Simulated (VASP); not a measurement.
Wanted: the native input for a VASP 6.6.1 run.

```
Task                   : single point
Functional             : BLYP
Potentials or basis    : VASP PAW PBE potentials, release 64 (Mn_pv)
Cutoff                 : 520 eV
k mesh                 : 16 × 16 × 5
Occupations            : fermi-dirac, width 0.05 eV
Spin                   : collinear spin, ferrimagnetic start
Starting moments       : [0.753, 0.753, -0.671, -0.671] μB
Dipole correction      : no
Further INCAR settings : ALGO = Normal; EDIFF = 1e-06; NBANDS = 38
```

The structure of Mn lies in POSCAR:

```
Mn
1.0
    2.5528597376      0.0000000000      0.0000000000
   -1.2764298688      2.2108413851      0.0000000000
    0.0000000000      0.0000000000      8.2588568456
Mn
4
Direct
    1.0000000000      1.0000000000      1.0000000000
    1.0000000000      1.0000000000      0.5000000000
    0.3333333333      0.6666666667      0.2500000000
    0.6666666667      0.3333333333      0.7500000000
```

This isn't the form of Mn at room conditions, which is a 58-atom cubic cell.

These files were run (other wordings do the same):

INCAR

```
  AGGAC = 1.0
  AGGAX = 1.0
  ALDAC = 0.0
  ALDAX = 1.0
  ALGO = Normal
  EDIFF = 1E-6
  ENCUT = 520
  GGA = B5
  ISIF = 2
  ISMEAR = -1
  ISPIN = 2
  LASPH = True
  LCHARG = False
  LMAXMIX = 4
  LORBIT = 11
  LREAL = False
  LWAVE = False
  MAGMOM = 0.753 0.753 -0.671 -0.671
  NBANDS = 38
  NELM = 150
  PREC = Accurate
  SIGMA = 0.05
```

KPOINTS

```
k-points
0
Gamma
  16 16 5
```

Potentials or basis: VASP PAW PBE potentials, release 64 (Mn_pv).

The run is started by

```console
$ cat potpaw_PBE.64/Mn_pv/POTCAR > POTCAR
$ mpirun -np 1 vasp_std > vasp.out
```

Results of the run:

- Pressure: -6.0 GPa
- Net moment: 0.09 μB per cell
- Site moments: Mn +1.07, -1.03 (each value once) μB
- Valence electrons inside the program's atomic spheres: Mn 11.89, 11.88 (each value once)

Caveat: the cell stands under tension; the PAW data sets were made with another functional, which shifts forces and pressure a little.

It took 7.7 min on 1 thread of Intel(R) Xeon(R) Processor (Emerald Rapids), with other jobs on the host, peak memory 0.33 GiB.
